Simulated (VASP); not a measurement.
A run of VASP 6.6.1 is set up as follows.

The input INCAR:

```
SYSTEM = Ta3C
PREC = Accurate
ENCUT = 520
EDIFF = 1E-7
ISMEAR = 0
SIGMA = 0.1
LREAL = .FALSE.
LASPH = .TRUE.
NELM = 120
ALGO = Normal
ISIF = 2
LWAVE = .FALSE.
LCHARG = .FALSE.
LDIPOL = .TRUE.
IDIPOL = 3
DIPOL = 0.5 0.5 0.362
GGA = PE
IBRION = 2
NSW = 36
EDIFFG = -0.025
GGA_COMPAT = .FALSE.
NELMIN = 4
NELMDL = -8
```

The input KPOINTS:

```
regular mesh
0
G
  10 10 1
  0 0 0
```

Contents of POSCAR:

```
Ta3C
1.0
    2.8743098524      0.0000000000      0.0000000000
   -0.9581032841      2.7099253172      0.0000000000
    0.0000000000      0.0000000000     20.0266897040
Ta C
3 1
Selective dynamics
Direct
    0.5000000000      0.5000000000      0.1997334587  F F F
    0.0000000000      0.0000000000      0.3127671377  F F F
    0.5000000000      0.5000000000      0.4257663064  F F F
    0.8333333333      0.8333333333      0.5106530263  F F T
```

Potentials or basis: VASP PAW PBE potentials, release 64 (Ta_pv, C).

The run is started by

```sh
$ cat potpaw_PBE.64/Ta_pv/POTCAR potpaw_PBE.64/C/POTCAR > POTCAR
$ mpirun -np 1 vasp_std > vasp.out
```

(1) What does it give for the band gap on the k mesh?

(2) Estimate the energy gained by relaxing.

## Answers

(1) zero (an odd number of electrons rules out a gap without spin polarisation).

(2) 56.6 meV/atom.

Caveat: spin-orbit coupling is left out, which moves the levels of the heavy elements.

Run time: the PBE relaxation behind this (4 atoms in its input) took 14 min of wall time on one MPI rank of Intel Xeon Platinum 8259CL (Skylake/Cascade Lake). The host was shared, so the time is rough.
